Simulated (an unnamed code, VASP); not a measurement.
C21O in VASP and in the unnamed code

INCAR

```
SYSTEM = C21O
PREC = Accurate
ENCUT = 520
EDIFF = 1E-7
ISMEAR = 0
SIGMA = 0.05
LREAL = Auto
LASPH = .True.
NELM = 100
ALGO = Normal
ISIF = 2
LWAVE = .False.
LCHARG = .False.
LDIPOL = .True.
IDIPOL = 3
DIPOL = 0.5 0.5 0.295
GGA = PE
IVDW = 12
NBANDS = 62
```

KPOINTS

```
regular mesh
0
Gamma
  5 8 1
  0 0 0
```

POSCAR

```
C21O
1.0
    5.0304222913      0.0000000000      0.0000000000
    0.0000000000      3.5570457144      0.0000000000
    0.0000000000      0.0000000000     23.8251416051
C O
21 1
Direct
    0.2500000000      0.0000000000      0.1678898731
    0.7500000000      0.0000000000      0.1678898731
    0.0000000000      0.2500000000      0.1678898731
    0.5000000000      0.2500000000      0.1678898731
    0.0000000000      0.5000000000      0.2206746831
    0.5000000000      0.5000000000      0.2206746831
    0.2500000000      0.7500000000      0.2206746831
    0.7500000000      0.7500000000      0.2206746831
    0.2500000000      0.0023818432      0.2733210081
    0.7500000000      0.0023818432      0.2733210081
    0.0000000000      0.2476181568      0.2733210081
    0.5000000000      0.2476181568      0.2733210081
    0.0000000000      0.5094747646      0.3275705903
    0.5000000000      0.5094747646      0.3275705903
    0.2500000000      0.7405252354      0.3275705903
    0.7500000000      0.7405252354      0.3275705903
    0.2500000000      0.0286707501      0.3725115994
    0.7500000000      0.0286707501      0.3725115994
    0.0000000000      0.2213292499      0.3725115994
    0.5000000000      0.2213292499      0.3725115994
    0.2500000000      0.2786707501      0.5425000959
    0.2500000000      0.2786707501      0.4942317574
```

Input for the unnamed code:

```yaml
crystal:
  lattice:
    - [5.0304222913, 0.0, 0.0]
    - [0.0, 3.5570457144, 0.0]
    - [0.0, 0.0, 23.8251416051]
  atoms:
    - { symbol: C, position: [0.25, 0.0, 0.1678898731] }
    - { symbol: C, position: [0.75, 0.0, 0.1678898731] }
    - { symbol: C, position: [0.0, 0.25, 0.1678898731] }
    - { symbol: C, position: [0.5, 0.25, 0.1678898731] }
    - { symbol: C, position: [0.0, 0.5, 0.2206746831] }
    - { symbol: C, position: [0.5, 0.5, 0.2206746831] }
    - { symbol: C, position: [0.25, 0.75, 0.2206746831] }
    - { symbol: C, position: [0.75, 0.75, 0.2206746831] }
    - { symbol: C, position: [0.25, 0.0023818432, 0.2733210081] }
    - { symbol: C, position: [0.75, 0.0023818432, 0.2733210081] }
    - { symbol: C, position: [0.0, 0.2476181568, 0.2733210081] }
    - { symbol: C, position: [0.5, 0.2476181568, 0.2733210081] }
    - { symbol: C, position: [0.0, 0.5094747646, 0.3275705903] }
    - { symbol: C, position: [0.5, 0.5094747646, 0.3275705903] }
    - { symbol: C, position: [0.25, 0.7405252354, 0.3275705903] }
    - { symbol: C, position: [0.75, 0.7405252354, 0.3275705903] }
    - { symbol: C, position: [0.25, 0.0286707501, 0.3725115994] }
    - { symbol: C, position: [0.75, 0.0286707501, 0.3725115994] }
    - { symbol: C, position: [0.0, 0.2213292499, 0.3725115994] }
    - { symbol: C, position: [0.5, 0.2213292499, 0.3725115994] }
    - { symbol: O, position: [0.25, 0.2786707501, 0.4942317574] }
    - { symbol: C, position: [0.25, 0.2786707501, 0.5425000959] }
basis:
  ecutwfc: 420
kpoints:
  mp_grid: { grid: [5, 8, 1] }
hamiltonian:
  xc: pbe
  pseudopotentials: { kind: paw, paw: { folder: soft_1 } }
  dispersion: d3bj
scf:
  occupations: { method: gaussian, width: 0.05 }
output:
  forces: true
  eigenvalues: true
efield:
  axis: 3
  dipole_correction: true
  ramp_width: 0.04
```

Alike in both runs: task single point; functional PBE; dispersion D3(BJ); k mesh 5 × 8 × 1; occupations gaussian, width 0.05 eV; no spin polarisation.

|  | VASP | unnamed code |
| --- | --- | --- |
| version | VASP 6.6.1 | unnamed code |
| potentials or method | VASP PAW PBE potentials, release 64 (C, O) | scalar-relativistic, plane waves, PAW |
| plane-wave cutoff (eV) | 520 | 420 |
| valence electrons in the cell | 90 | 90 |

|  | VASP | unnamed code | unnamed code less VASP |
| --- | --- | --- | --- |
| gap on the k mesh at the Fermi level (eV) | none | none | - |
| rms of the force components (eV/Å) | 1.139 | 1.169 | +0.0297 |

A gap of «none» marks a metal or a gap that the smearing closes.

Noted on VASP's run: the standard files for N, O and F lose accuracy on very short bonds.

Run times:

|  | VASP | unnamed code |
| --- | --- | --- |
| wall time | not given | 25 s |
| run on | 1 core | 2 threads |
| processor | Intel Xeon Platinum 8375C (Ice Lake) | Arm Neoverse V2 |
| launch command | `mpirun -np 1 vasp_std > vasp.out` | `dft run input.yaml --threads 2 --pin off --max-ram 6144MiB --backend cpu --events-out ev --progress --plain --runs-dir out` |

Each time is that of a single run on a host shared with other jobs, which can slow it. A run may also have computed things that aren't shown. The unnamed code was a development build.
